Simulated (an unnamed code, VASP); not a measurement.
## One calculation of Te2Mo, two programs

```
Te Mo
1.0
     3.52314    0.00000    0.00000
    -1.76157    3.05113    0.00000
     0.00000    0.00000   24.70000
Te Mo
2 1
Cartesian
  1.7616 1.0170 7.5833
  1.7616 1.0170 11.1582
  0.0000 2.0341 9.3698
```

Alike in both runs: task single point; functional HSE06; k mesh 6 × 6 × 1; occupations gaussian, width 0.04 eV; no spin polarisation.

```csv
,VASP,unnamed code
version,VASP 6.6.1,unnamed code
potentials or method,"VASP PAW PBE potentials, release 64 (Te, Mo_sv), cutoff 400 eV","scalar-relativistic, plane waves, PAW"
valence electrons in the cell,26,46
```

|  | VASP | unnamed code | unnamed code less VASP |
| --- | --- | --- | --- |
| gap on the k mesh at the Fermi level (eV) | 1.54 | 1.55 | +0.001 |
| least direct gap on the mesh (eV) | 1.54 | 1.55 | +0.001 |

VASP's potentials hold 26 valence electrons a cell and the unnamed code's 46, so a difference there can come from the potentials and not from the codes. The unnamed code's warnings: xc potential rough in thin density.

Neither program's run includes spin-orbit coupling.

How long it took:

- unnamed code: 82 s of wall time on 2 threads of an Intel Xeon Platinum 8259CL (Skylake/Cascade Lake), started by `dft run input.yaml --threads 2 --pin off --max-ram 5120MiB --backend cpu --events-out ev --progress --plain --runs-dir out`.

Each run was timed once on a shared host, so it is rough. A time includes anything else that the run computed. The unnamed code was a development build. These times show the scale of the cost.
